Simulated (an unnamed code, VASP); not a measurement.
## TcN2 in VASP and in the unnamed code

POSCAR

```
TcN2
1.0
    0.0000000000      2.4445500000      2.4445500000
    2.4445500000      0.0000000000      2.4445500000
    2.4445500000      2.4445500000      0.0000000000
Tc N
1 2
Direct
    0.0000000000      0.0000000000      0.0000000000
    0.7500000000      0.7500000000      0.7500000000
    0.2500000000      0.2500000000      0.2500000000
```

Contents of INCAR.step1:

```
SYSTEM = TcN2
  PREC = Accurate
  ENCUT = 600
  ISMEAR = -1
  SIGMA = 0.05
  LREAL = .FALSE.
  LASPH = .TRUE.
  NELM = 100
  GGA = PE
  ALGO = Normal
  EDIFF = 1E-4
  LWAVE = .TRUE.
  LCHARG = .FALSE.
```

File INCAR.step2:

```
SYSTEM = TcN2
  PREC = Accurate
  ENCUT = 600
  EDIFF = 1E-6
  ISMEAR = -1
  SIGMA = 0.05
  LREAL = .FALSE.
  LASPH = .TRUE.
  NELM = 100
  ALGO = Normal
  ISIF = 3
  LWAVE = .FALSE.
  LCHARG = .FALSE.
  METAGGA = R2SCAN
  LMIXTAU = .TRUE.
  IVDW = 13
  VDW_S6 = 1.0
  VDW_S8 = 0.6018749
  VDW_A1 = 0.51559235
  VDW_A2 = 5.77342911
  IBRION = 2
  NSW = 80
  EDIFFG = -0.005
  ISTART = 1
```

KPOINTS

```
Automatic mesh
0
G
  10 10 10
  0 0 0
```

Input for the unnamed code:

```yaml
crystal:
  lattice:
    - [0.0, 2.44455, 2.44455]
    - [2.44455, 0.0, 2.44455]
    - [2.44455, 2.44455, 0.0]
  atoms:
    - { symbol: Tc, position: [0.0, 0.0, 0.0] }
    - { symbol: "N", position: [0.75, 0.75, 0.75] }
    - { symbol: "N", position: [0.25, 0.25, 0.25] }
kpoints:
  mp_grid:
    grid: [10, 10, 10]
    shift: [0.0, 0.0, 0.0]
hamiltonian:
  xc: r2scan
  dispersion: d4
scf:
  occupations:
    method: fermi_dirac
    width: 0.05
relax:
  f_tol: 0.005
  cell: {}
```

Alike in both runs: task relaxation of cell and atoms; functional r2SCAN; dispersion D4; k mesh 10 × 10 × 10; occupations fermi-dirac, width 0.05 eV; no spin polarisation.

|  | VASP | unnamed code |
| --- | --- | --- |
| version | VASP 6.6.1 | unnamed code |
| potentials or method | VASP PAW PBE potentials, release 64 (Tc_pv, N), cutoff 600 eV | plane waves, PAW |
| valence electrons in the cell | 23 | 25 |

```tsv
	VASP	unnamed code	unnamed code less VASP
relaxed volume (Å³/atom)	9.37	9.36	-0.007
relaxed length of the cell vector where the two differ most in proportion (Å)	3.413	3.412	-0.0009
```

VASP's potentials were made for PBE, not for r2SCAN. VASP's potentials hold 23 valence electrons a cell and the unnamed code's 25, so a difference there can come from the potentials and not from the codes.
